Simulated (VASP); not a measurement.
Wanted: the native input for a VASP 6.6.1 run.

| Quantity | Value |
| --- | --- |
| Task | single point |
| Functional | r2SCAN |
| Potentials or basis | VASP PAW PBE potentials, release 64 (Hg, Te) |
| Cutoff | 520 eV |
| k mesh | 4 × 4 × 2 |
| Occupations | gaussian, width 0.02 eV |
| Spin | no spin polarisation |
| Dipole correction | no |
| Further INCAR settings | ALGO = Normal; EDIFF = 1e-06; NBANDS = 36 |

HgTe:

```
Hg Te
1.0
     4.64244    0.00600   -0.00079
    -2.31603    3.97189   -0.01288
    -0.00177   -0.03433   10.34840
Hg Te
3 3
Cartesian
  0.7063 1.1160 -0.0579
  -1.6264 2.7113 6.7514
  3.4254 -0.0951 3.5012
  1.1585 1.8751 4.9400
  -1.2089 2.0527 1.8111
  2.3560 -0.0947 8.6644
```

These files were run (other wordings do the same):

POSCAR

```
HgTe
1.0
    4.6424429264      0.0059962511     -0.0007900577
   -2.3160285574      3.9718876761     -0.0128835687
   -0.0017688822     -0.0343290411     10.3483959056
Hg Te
3 3
Direct
    0.2920638526      0.2804832855     -0.0052256170
   -0.0067127915      0.6882725867      0.6532619996
    0.7269363640     -0.0221242107      0.3383654017
    0.4869528383      0.4755015998      0.4779970441
   -0.0017552248      0.5183156589      0.1756623985
    0.4991542618     -0.0173562254      0.8372897504
```

INCAR.step1

```
ALGO     = Normal         # electronic algorithm
EDIFF    = 1E-4           # SCF threshold, eV
ENCUT    = 520            # plane-wave cutoff, eV
GGA      = PE             # functional
ISMEAR   = 0              # smearing method
LASPH    = T              # aspherical terms in the spheres
LCHARG   = F              # write CHGCAR
LREAL    = F              # projectors in reciprocal space
LWAVE    = T              # write WAVECAR
NBANDS   = 36             # bands
NELM     = 80             # most SCF steps
PREC     = Accurate       # precision mode
SIGMA    = 0.02           # smearing width, eV
```

INCAR.step2

```
ALGO     = Normal         # electronic algorithm
EDIFF    = 1E-6           # SCF threshold, eV
ENCUT    = 520            # plane-wave cutoff, eV
ISIF     = 2              # what is computed and relaxed
ISMEAR   = 0              # smearing method
ISTART   = 1            
LASPH    = T              # aspherical terms in the spheres
LCHARG   = T              # write CHGCAR
LELF     = T              # ELF
LMIXTAU  = T            
LREAL    = F              # projectors in reciprocal space
LVHAR    = T            
LWAVE    = F              # write WAVECAR
METAGGA  = R2SCAN         # meta-GGA
NBANDS   = 36             # bands
NELM     = 80             # most SCF steps
PREC     = Accurate       # precision mode
SIGMA    = 0.02           # smearing width, eV
```

KPOINTS

```
k-points
0
Gamma
  4 4 2
```

Potentials or basis: VASP PAW PBE potentials, release 64 (Hg, Te).

Launch:

```sh
$ cat potpaw_PBE.64/Hg/POTCAR potpaw_PBE.64/Te/POTCAR > POTCAR
$ cp INCAR.step1 INCAR
$ mpirun -np 1 vasp_std > vasp.out
$ cp INCAR.step2 INCAR
$ mpirun -np 1 vasp_std > vasp.out
```

Results of the run:

| Property | Result |
| --- | --- |
| Pressure | 2.4 GPa |
| Largest force | 2.683 eV/Å |
| Band gap on the k mesh | 0.59 eV, indirect (least direct gap 1.21 eV) |

Caveat: the PAW data sets were made with another functional, which shifts forces and pressure a little; spin-orbit coupling is left out, which moves the levels of the heavy elements.

Wall time 10 min on 1 thread of Intel(R) Xeon(R) Platinum 8259CL CPU @ 2.50GHz (Skylake/Cascade Lake), on a shared host, peak memory 0.39 GiB.
